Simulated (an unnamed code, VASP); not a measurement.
**CuO, level by level in two programs**

```
Cu O
1.0
     2.87950    0.00000    0.00000
     0.03907    2.87928    0.00000
     0.01750    0.01724    5.17634
Cu O
2 2
Cartesian
  0.0195 1.4396 0.0000
  1.4485 0.0086 2.5882
  2.8881 0.0177 3.8817
  0.0479 2.8788 1.2947
```

Single points on this cell with VASP 6.6.1 and the unnamed code. Each row is one pair of runs. Alike in all rows: spin: off; smearing: fermi-dirac, width 0.05 eV.

| level | k mesh | VASP's potentials, cutoff | unnamed code's potentials, cutoff | gap on the k mesh at the Fermi level (eV), VASP | gap on the k mesh at the Fermi level (eV), the unnamed code | pressure (GPa), VASP | pressure (GPa), the unnamed code | rms of the force components (eV/Å), VASP | rms of the force components (eV/Å), the unnamed code |
| --- | --- | --- | --- | --- | --- | --- | --- | --- | --- |
| LDA | 9 × 9 × 5 | VASP PAW LDA potentials, release 64 (Cu, O), 520 eV | unnamed-code PAW, 420 eV | none | none | -7.6 | -8.5 | 0.006 | 0.006 |
| r2SCAN | 5 × 5 × 3 | VASP PAW PBE potentials, release 64 (Cu_sv_GW, O), 900 eV | unnamed-code PAW, 500 eV | none | none | -1.0 | -0.9 | 0.005 | 0.005 |
| PBE | 7 × 7 × 4 | VASP PAW PBE potentials, release 64 (Cu, O), 520 eV | unnamed-code PAW, 420 eV | none | ? | 6.6 | ? | 0.005 | ? |

Task: Fill in what the unnamed code gave in row 3.

Result: gap on the k mesh at the Fermi level (eV): none; pressure (GPa): 5.8; rms of the force components (eV/Å): 0.005.

VASP's potentials hold 34 valence electrons a cell and the unnamed code's 50 in some rows, so a difference there can come from the potentials and not from the codes.

A gap of «none» marks a metal or a gap that the smearing closes.

The k mesh is coarse in some rows, so the values compare programs but aren't converged.

Wall times: PBE single point in the unnamed code, 2.9 s on 2 threads; LDA single point in the unnamed code, 5.7 s on 2 threads. Between them, the runs used 1 to 2 threads of various Arm Neoverse and Intel Xeon processors. The hosts were shared with other jobs. The unnamed code was a development build.
